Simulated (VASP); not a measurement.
# TiO (C2/m) in VASP: notebook, part 2 of 2

VASP 6.6.1. Earlier steps stand in the parts before.

### Step 3. Single point, PBEsol

This run uses another cell than the first one, of 10.80 Å³/atom.

Input file INCAR:

```
SYSTEM = TiO
PREC = Accurate
ENCUT = 600
EDIFF = 1E-6
ISMEAR = 0
SIGMA = 0.1
LREAL = .False.
LASPH = .True.
NELM = 120
ALGO = Normal
ISIF = 2
LWAVE = .False.
LCHARG = .False.
GGA = PS
NBANDS = 56
GGA_COMPAT = .False.
```

Input file KPOINTS:

```
Automatic mesh
0
Gamma
  6 6 4
  0 0 0
```

Input file POSCAR:

```
TiO
1.0
    4.6700000000     -2.0710000000      0.0000000000
    4.6700000000      2.0710000000      0.0000000000
   -1.7635559969      0.0000000000      5.5830901162
Ti O
5 5
Direct
    0.0000000000      0.0000000000      0.5000000000
    0.3360000000      0.3360000000      0.1640000000
    0.6640000000      0.6640000000      0.8360000000
    0.3400000000      0.3400000000      0.6666000000
    0.6600000000      0.6600000000      0.3334000000
    0.1810000000      0.1810000000      0.3240000000
    0.8190000000      0.8190000000      0.6760000000
    0.1650000000      0.1650000000      0.8190000000
    0.8350000000      0.8350000000      0.1810000000
    0.5000000000      0.5000000000      0.0000000000
```

Potentials or basis: VASP PAW PBE potentials, release 64 (Ti_sv, O).

Started as:

```console
$ cat potpaw_PBE.64/Ti_sv/POTCAR potpaw_PBE.64/O/POTCAR > POTCAR
$ mpirun -np 1 vasp_std > vasp.out
```

OUTCAR:

```text
SYSTEM = TiO
   PREC = Accurate
   ENCUT = 600
   EDIFF = 1E-6
   ISMEAR = 0
   LREAL = .False.
   LASPH = .True.
   NELM = 120
   ISIF = 2
   GGA = PS

 ion  position               nearest neighbor table
   1  0.000  0.000  0.500-   8 2.03   9 2.03   6 2.23   7 2.23   5 2.89   5 2.89   4 2.89   4 2.89

   2  0.336  0.336  0.164-   6 1.95  10 2.04   9 2.07   9 2.07   8 2.17   5 2.89
   3  0.664  0.664  0.836-   7 1.95  10 2.04   8 2.07   8 2.07   9 2.17   4 2.89
   4  0.340  0.340  0.667-  10 2.07   7 2.08   7 2.08   8 2.08   6 2.11   3 2.89   1 2.89   1 2.89

   5  0.660  0.660  0.333-  10 2.07   6 2.08   6 2.08   9 2.08   7 2.11   2 2.89   1 2.89   1 2.89

   6  0.181  0.181  0.324-   2 1.95   5 2.08   5 2.08   4 2.11   1 2.23
   7  0.819  0.819  0.676-   3 1.95   4 2.08   4 2.08   5 2.11   1 2.23
   8  0.165  0.165  0.819-   1 2.03   3 2.07   3 2.07   4 2.08   2 2.17
   9  0.835  0.835  0.181-   1 2.03   2 2.07   2 2.07   5 2.08   3 2.17
  10  0.500  0.500  0.000-   2 2.04   3 2.04   4 2.07   5 2.07

  LATTYP: Found a base centered monoclinic cell.
 ALAT       =     9.3400000000
 B/A-ratio  =     0.4434689507
 C/A-ratio  =     0.6268736617
 COS(beta)  =    -0.3012051233

[... 201 lines left out ...]
 fundamental gap:      0.0269779318
 Fermi energy:         9.3728272906

 k-point     1 :       0.0000    0.0000    0.0000
  band No.  band energies     occupation
      1     -48.1435      2.00000
      2     -48.0841      2.00000
      3     -47.9639      2.00000
      4     -47.9403      2.00000
      5     -47.5441      2.00000
      6     -24.9011      2.00000
[... 1405 lines left out ...]
     55      11.3497      0.00000
     56      11.4971      0.00000

 [... further k-points ...]
[... 5 lines left out ...]
  --------------------------------------------------------------------------------------
  -------------------------------------------------------------------------------------
  Total       -3.6478771     -1.7885954     -4.6972840      0.0000000      0.0000000     -1.0768180
  in kB      -54.1189258    -26.5351218    -69.6876453      0.0000000      0.0000000    -15.9753827
  external PRESSURE =     -50.1138977 kB  Pullay stress =       0.0000000 kB

 VOLUME and BASIS-vectors are now :
 -----------------------------------------------------------------------------
  energy-cutoff  :      600.00
  volume of cell :      107.99
      direct lattice vectors                 reciprocal lattice vectors
     4.670000000 -2.071000000  0.000000000     0.107066381 -0.241429261  0.033819543
     4.670000000  2.071000000  0.000000000     0.107066381  0.241429261  0.033819543
    -1.763555997  0.000000000  5.583090116     0.000000000  0.000000000  0.179112280

 POSITION                                       TOTAL-FORCE (eV/Angst)
 -----------------------------------------------------------------------------------
     -0.88178      0.00000      2.79155         0.000000     -0.000000      0.000000
      2.84902      0.00000      0.91563         0.953366     -0.000000     -0.444318
      4.72743      0.00000      4.66746        -0.953366     -0.000000      0.444318
      2.00001      0.00000      3.72169         0.656518     -0.000000      0.441410
      5.57643      0.00000      1.86140        -0.656518     -0.000000     -0.441410
      1.11915      0.00000      1.80892        -1.735797     -0.000000      1.023537
      6.45730      0.00000      3.77417         1.735797     -0.000000     -1.023537
      0.09675      0.00000      4.57255         0.209485     -0.000000      0.664436
      7.47970      0.00000      1.01054        -0.209485     -0.000000     -0.664436
      4.67000      0.00000      0.00000         0.000000      0.000000      0.000000
 -----------------------------------------------------------------------------------
    total drift:                               -0.000000      0.000000     -0.000000

  FREE ENERGIE OF THE ION-ELECTRON SYSTEM (eV)
  ---------------------------------------------------
  free  energy   TOTEN  =       -93.6530031302 eV

  energy  without entropy=      -93.6237729495  energy(sigma->0) =      -93.63838804
```

OSZICAR:

```text
N       E                     dE             d eps       ncg     rms          rms(c)
DAV:   1     0.149243158786E+04    0.14924E+04   -0.48481E+04  5448   0.221E+03
DAV:   2     0.171287946271E+03   -0.13211E+04   -0.12766E+04  5264   0.665E+02
DAV:   3    -0.863776950933E+02   -0.25767E+03   -0.25153E+03  7488   0.248E+02
DAV:   4    -0.108593003044E+03   -0.22215E+02   -0.22039E+02  7568   0.751E+01
DAV:   5    -0.110032885434E+03   -0.14399E+01   -0.14371E+01  8376   0.159E+01    0.344E+01
DAV:   6    -0.941904789052E+02    0.15842E+02   -0.11061E+02  7872   0.722E+01    0.135E+01
DAV:   7    -0.947902105231E+02   -0.59973E+00   -0.27426E+01  8080   0.299E+01    0.121E+01
DAV:   8    -0.938148808838E+02    0.97533E+00   -0.12968E+01  7680   0.176E+01    0.683E+00
DAV:   9    -0.939021881973E+02   -0.87307E-01   -0.34028E+00  7456   0.146E+01    0.529E+00
DAV:  10    -0.936492102822E+02    0.25298E+00   -0.17082E+00  7600   0.890E+00    0.151E+00
DAV:  11    -0.936499856223E+02   -0.77534E-03   -0.22422E-01  7632   0.324E+00    0.555E-01
DAV:  12    -0.936523852307E+02   -0.23996E-02   -0.26000E-02  7352   0.112E+00    0.296E-01
DAV:  13    -0.936529863524E+02   -0.60112E-03   -0.54362E-03  8136   0.436E-01    0.940E-02
DAV:  14    -0.936529832421E+02    0.31104E-05   -0.70320E-04  7752   0.189E-01    0.307E-02
DAV:  15    -0.936529996630E+02   -0.16421E-04   -0.19337E-04  7312   0.863E-02    0.200E-02
DAV:  16    -0.936530017167E+02   -0.20537E-05   -0.40498E-05  7640   0.542E-02    0.828E-03
DAV:  17    -0.936530029789E+02   -0.12622E-05   -0.13496E-05  6936   0.212E-02    0.457E-03
DAV:  18    -0.936530031302E+02   -0.15125E-06   -0.26198E-06  4536   0.977E-03
   1 F= -.93653003E+02 E0= -.93638388E+02  d E =-.292302E-01
```

stdout:

```text
POSCAR found type information on POSCAR TiO
 POSCAR found :  2 types and      10 ions
 scaLAPACK will be used
 -----------------------------------------------------------------------------
|                                                                             |
|                                                                             |
|     You enforced a specific xc type in the INCAR file but a different       |
|     I HOPE YOU KNOW WHAT YOU ARE DOING!                                     |
|                                                                             |
 -----------------------------------------------------------------------------

 LDA part: xc-table for (Slater+PW92), standard interpolation
 POSCAR, INCAR and KPOINTS ok, starting setup
 FFT: planning ... GRIDC
 FFT: planning ... GRID_SOFT
 FFT: planning ... GRID
 WAVECAR not read
 entering main loop
```

It took 6.6 min on 1 thread of Oxide Virtual Turin-like, shared host; peak memory 0.4 GiB.

What came out:

| Quantity | Value |
| --- | --- |
| Free energy | -93.6530 eV |
| Pressure | -5.0 GPa |
| Largest force | 2.015 eV/Å |
| Band gap on the k mesh | zero (bands 45 and 46 overlap by 1.04 eV) |

Forces on the atoms (eV/Å):
```
Ti   0.000  0.000  0.000
Ti   0.953  0.000 -0.444
Ti  -0.953  0.000  0.444
Ti   0.657  0.000  0.441
Ti  -0.657  0.000 -0.441
O   -1.736  0.000  1.024
O    1.736  0.000 -1.024
O    0.209  0.000  0.664
O   -0.209  0.000 -0.664
O    0.000  0.000  0.000
```

Stress tensor (GPa, compression positive):
```
-5.41  0.00 -1.60
 0.00 -2.65  0.00
-1.60  0.00 -6.97
```

Caveat: the cell stands under tension; the PAW data sets were made with another functional, which shifts forces and pressure a little; semilocal functionals often make such compounds metallic where correlation or magnetic order opens a gap, which also shifts bond lengths.

The gap in the log of VASP goes by the Fermi energy; the results here count the filled bands.